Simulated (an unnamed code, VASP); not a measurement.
**One calculation of Al3BP4, two programs**

```
Al B P
1.0
     7.43129    0.00000    0.00000
     0.00000    6.43303    0.00000
     0.00000    0.00000    6.11944
Al B P
6 2 8
Direct
  0.50000 0.84648 0.99766
  0.74751 0.67278 0.49896
  0.25249 0.67278 0.49896
  0.00000 0.15352 0.49766
  0.24751 0.32722 0.99896
  0.75249 0.32722 0.99896
  0.00000 0.82881 0.99839
  0.50000 0.17119 0.49839
  0.00000 0.82135 0.32782
  0.22102 0.68077 0.88772
  0.77898 0.68077 0.88772
  0.50000 0.87863 0.38775
  0.50000 0.17865 0.82782
  0.72102 0.31923 0.38772
  0.27898 0.31923 0.38772
  0.00000 0.12137 0.88775
```

Alike in both runs: task relaxation of cell and atoms; functional PBE; k mesh 4 × 4 × 6; no spin polarisation.

|  | VASP | unnamed code |
| --- | --- | --- |
| version | VASP 6.6.1 | unnamed code |
| potentials or method | VASP PAW PBE potentials, release 64 (Al, B, P) | scalar-relativistic, plane waves, PAW |
| plane-wave cutoff (eV) | 600 | 420 |
| occupations | gaussian, width 0.01 eV | fixed |
| valence electrons in the cell | 64 | 64 |

VASP gave:

| Quantity | Value |
| --- | --- |
| gap on the k mesh at the Fermi level, each at its own relaxed structure (eV) | 1.30 |
| relaxed volume (Å³/atom) | 18.27 |
| relaxed length of the cell vector where the two differ most in proportion (Å) | 7.430 |

Task: What did the unnamed code give for the same quantities?

Result: gap on the k mesh at the Fermi level, each at its own relaxed structure (eV): 1.30; relaxed volume (Å³/atom): 18.29; relaxed length of the cell vector where the two differ most in proportion (Å): 7.433.

How long it took:

|  | VASP | unnamed code |
| --- | --- | --- |
| wall time | not given | 56 s |
| run on | 1 core | 3 threads |
| processor | virtual AMD Turin | Intel Xeon 6975P-C (Granite Rapids) |
| launch command | `mpirun -np 1 vasp_std > vasp.out` | `dft run input.yaml --threads 3 --pin off --max-ram 7680MiB --backend cpu --events-out ev --progress --plain --runs-dir out` |

Each run was timed once on a host shared with other jobs, which can slow it. The unnamed code's time covers its whole relaxation, of 5 steps. The unnamed code was a development build. These times show the scale of the cost.
